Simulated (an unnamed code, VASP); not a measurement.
Hf4Ta: VASP beside the unnamed code

The input INCAR:

```
SYSTEM = Hf4Ta
PREC = Accurate
ENCUT = 600
EDIFF = 1E-6
ISMEAR = 0
SIGMA = 0.1
LREAL = .False.
LASPH = .True.
NELM = 100
ALGO = Normal
ISIF = 3
LWAVE = .False.
LCHARG = .False.
GGA = PE
IBRION = 2
NSW = 90
EDIFFG = -0.04
```

Contents of KPOINTS:

```
regular mesh
0
Gamma
  6 6 4
  0 0 0
```

File POSCAR:

```
Hf4Ta
1.0
    4.4431280900      0.0000000000      0.0000000000
   -2.2215640400      3.8478618000      0.0000000000
    0.0000000000      0.0000000000      6.0802900600
Hf Ta
4 1
Direct
    0.3333333300      0.6666666700      0.7400475700
    0.6666666700      0.3333333300      0.7400475700
    0.6666666700      0.3333333300      0.2599524300
    0.3333333300      0.6666666700      0.2599524300
    0.0000000000      0.0000000000      0.5000000000
```

Input for the unnamed code:

```yaml
crystal:
  lattice:
    - [4.44312809, 0.0, 0.0]
    - [-2.22156404, 3.8478618, 0.0]
    - [0.0, 0.0, 6.08029006]
  atoms:
    - { symbol: Hf, position: [0.33333333, 0.66666667, 0.74004757] }
    - { symbol: Hf, position: [0.66666667, 0.33333333, 0.74004757] }
    - { symbol: Hf, position: [0.66666667, 0.33333333, 0.25995243] }
    - { symbol: Hf, position: [0.33333333, 0.66666667, 0.25995243] }
    - { symbol: Ta, position: [0.0, 0.0, 0.5] }
basis:
  ecutwfc: 420
kpoints:
  mp_grid: { grid: [6, 6, 4] }
hamiltonian:
  xc: pbe
scf:
  occupations: { method: gaussian, width: 0.1 }
  lower_state_search: "off"
output:
  forces: true
  stress: true
  eigenvalues: true
relax:
  adjacent_minimum: "off"
  f_tol: 0.04
  max_steps: 70
  cell: { stress_tol: 0.4 }
```

Alike in both runs: task relaxation of cell and atoms; functional PBE; k mesh 6 × 6 × 4; occupations gaussian, width 0.1 eV; no spin polarisation.

```csv
,VASP,unnamed code
version,VASP 6.6.1,unnamed code
potentials or method,"VASP PAW PBE potentials, release 64 (Hf_pv, Ta_pv), cutoff 600 eV","scalar-relativistic, plane waves, PAW"
valence electrons in the cell,51,117
```

The unnamed code gave:

* gap on the k mesh at the Fermi level, each at its own relaxed structure (eV): none
* relaxed volume (Å³/atom): 23.98
* relaxed length of the cell vector where the two differ most in proportion (Å): 4.882

Q: Which values does VASP return?

A: gap on the k mesh at the Fermi level, each at its own relaxed structure (eV): none; relaxed volume (Å³/atom): 23.94; relaxed length of the cell vector where the two differ most in proportion (Å): 4.876.

A gap of «none» marks a metal or a gap that the smearing closes. VASP's potentials hold 51 valence electrons a cell and the unnamed code's 117, so a difference there can come from the potentials and not from the codes.

Spin-orbit coupling is off throughout. Noted on VASP's run: the volume moved by over 15 %.

Time and hardware:

|  | VASP | unnamed code |
| --- | --- | --- |
| wall time | not given | 141 s |
| run on | 1 core | 1 thread |
| processor | Intel Xeon 6975P-C (Granite Rapids) | Intel Xeon Platinum 8259CL (Skylake/Cascade Lake) |
| launch command | `mpirun -np 1 vasp_std > vasp.out` | `dft run input.yaml --threads 1 --pin off --max-ram 2560MiB --backend cpu --events-out ev --progress --plain --runs-dir out` |

Each run was timed once on a shared host, so it is rough. The unnamed code's time covers its whole relaxation, of 8 steps. The unnamed code was a development build. These times show the scale of the cost.
